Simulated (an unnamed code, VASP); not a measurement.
## TlCl in VASP and in the unnamed code

Contents of INCAR:

```
ALGO = Normal
EDIFF = 1E-8
ENCUT = 400
GGA = PE
GGA_COMPAT = False
ISIF = 2
ISMEAR = -1
LASPH = True
LCHARG = False
LEFG = True
LREAL = False
LWAVE = False
NBANDS = 17
NELM = 120
PREC = Accurate
SIGMA = 0.02
```

The input KPOINTS:

```
k-points
0
Gamma
  8 8 8
```

The input POSCAR:

```
TlCl
1.0
    3.8340000000      0.0000000000      0.0000000000
    0.0000000000      3.8340000000      0.0000000000
    0.0000000000      0.0000000000      3.8340000000
Tl Cl
1 1
Direct
    0.0000000000      0.0000000000      0.0000000000
    0.5000000000      0.5000000000      0.5000000000
```

Input for the unnamed code:

```yaml
crystal:
  lattice:
    - [3.834, 0.0, 0.0]
    - [0.0, 3.834, 0.0]
    - [0.0, 0.0, 3.834]
  atoms:
    - { symbol: Tl, position: [0.0, 0.0, 0.0] }
    - { symbol: Cl, position: [0.5, 0.5, 0.5] }
kpoints:
  mp_grid: { grid: [8, 8, 8] }
  band_path:
    path:
      - [0.0, 0.0, 0.0]
      - [0.0, 0.5, 0.0]
      - [0.5, 0.5, 0.0]
      - [0.0, 0.0, 0.0]
      - [0.5, 0.5, 0.5]
      - [0.0, 0.5, 0.0]
      - [0.5, 0.5, 0.5]
      - [0.5, 0.5, 0.0]
    npoints: 8
scf:
  occupations: { method: fermi_dirac, width: 0.02 }
hamiltonian:
  xc: pbe
  pseudopotentials: { kind: all_electron, datasets: crystal }
output:
  forces: true
  stress: true
  eigenvalues: true
  efg: { contact_densities: true }
```

Alike in both runs: task electric field gradients; functional PBE; k mesh 8 × 8 × 8; occupations fermi-dirac, width 0.02 eV; no spin polarisation.

|  | VASP | unnamed code |
| --- | --- | --- |
| version | VASP 6.6.1 | unnamed code |
| potentials or method | VASP PAW PBE potentials, release 64 (Tl_d, Cl), cutoff 400 eV | all-electron PAW with datasets made for the crystal, scalar-relativistic |

|  | VASP | unnamed code | unnamed code less VASP |
| --- | --- | --- | --- |
| gap on the k mesh at the Fermi level (eV) | 2.08 | 2.08 | -0.006 |
| pressure (GPa) | 1.2 | 1.3 | +0.10 |

The unnamed code ran all-electron here, and VASP with PAW potentials.

Neither program's run includes spin-orbit coupling.

Run times:

- unnamed code: 4.7 s of wall time on 1 thread (processor not recorded), started by `dft run input.yaml --threads 1 --pin off --max-ram 2048MiB --backend cpu --events-out ev --progress --plain --runs-dir out`.

Each time is that of a single run on a host shared with other jobs, which can slow it. A run may also have computed things that aren't shown. The unnamed code was a development build. These times show the scale of the cost.
